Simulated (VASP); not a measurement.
Input of a VASP 6.6.1 run:

File INCAR:

```
ALGO = Normal ; EDIFF = 1E-8
ENCUT = 520 ; ISIF = 2
ISMEAR = -1 ; LASPH = T
LCHARG = F ; LEFG = T
LREAL = F ; LWAVE = F
NBANDS = 16 ; NELM = 80
PREC = Accurate ; SIGMA = 0.08
```

File KPOINTS:

```
k-points
0
Gamma
  10 10 10
```

POSCAR

```
LaTe
1.0
    0.0000000000      3.1894490151      3.1894490151
    3.1894490151      0.0000000000      3.1894490151
    3.1894490151      3.1894490151      0.0000000000
La Te
1 1
Direct
    0.0000000000      0.0000000000      0.0000000000
    0.5000000000      0.5000000000      0.5000000000
```

Potentials or basis: VASP PAW LDA potentials, release 64 (La, Te).

Run with:

```sh
$ cat potpaw_LDA.64/La/POTCAR potpaw_LDA.64/Te/POTCAR > POTCAR
$ mpirun -np 1 vasp_std > vasp.out
```

(1) Estimate the pressure.

(2) What does it give for the band gap on the k mesh?

Results:

(1) -0.9 GPa.

(2) zero (an odd number of electrons rules out a gap without spin polarisation).

Caveat: spin-orbit coupling is left out, which moves the levels of the heavy elements; an odd number of electrons without spin polarisation forces a metal; a magnetic or distorted state may lie lower.

Timing: the VASP run behind this (2 atoms in its input) took 1.9 min of wall time on one MPI rank of virtual AMD Turin. The host was shared with other jobs.
